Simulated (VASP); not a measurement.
A run of VASP 6.6.1 is set up as follows.

File INCAR:

```
PREC = Accurate
ENCUT = 600
EDIFF = 1E-6
ISMEAR = 0
SIGMA = 0.15
LREAL = F
LASPH = T
NELM = 120
ALGO = Normal
ISIF = 2
LWAVE = F
LCHARG = F
GGA = PE
NBANDS = 31
GGA_COMPAT = F
```

The input KPOINTS:

```
regular mesh
0
Gamma
  4 4 2
```

POSCAR

```
CsZnSbO3
1.0
    3.4799082911      0.0000000026      0.0000000000
   -1.7399541478      3.0136889817      0.0000000000
    0.0000000000      0.0000000000      9.4471693109
Cs Zn Sb O
1 1 1 3
Direct
    0.3333333333      0.6666666667      0.6621188854
    0.6666666667      0.3333333333      0.3451881268
    0.0000000000      0.0000000000      1.0309909164
    0.6666666667      0.3333333333      0.8917651260
    0.3333333333      0.6666666667      0.1594367586
    0.0000000000      0.0000000000      0.4104991668
```

Potentials or basis: VASP PAW PBE potentials, release 64 (Cs_sv, Zn, Sb, O).

Launch:

```console
$ cat potpaw_PBE.64/Cs_sv/POTCAR potpaw_PBE.64/Zn/POTCAR potpaw_PBE.64/Sb/POTCAR potpaw_PBE.64/O/POTCAR > POTCAR
$ mpirun -np 1 vasp_std > vasp.out
```

Problem. What does it give for the band gap on the k mesh?

Solution. 0.35 eV (least direct gap 1.14 eV).

Problem. What does it give for the pressure?

Solution. -0.4 GPa.

Problem. Estimate the largest force.

Solution. 0.101 eV/Å.

Stress tensor (GPa, compression positive):
```
-0.30  0.00  0.00
 0.00 -0.30  0.00
 0.00  0.00 -0.60
```

Caveat: the k points lie up to 0.52 Å⁻¹ apart; semilocal functionals underestimate gaps, and a narrow one can read as zero; spin-orbit coupling is left out, which moves the levels of the heavy elements. A k mesh can miss the band edges.

The PBE single point behind this (6 atoms in its input) took 74 s of wall time on one MPI rank of Intel Xeon (Emerald Rapids). The host was shared with other jobs.
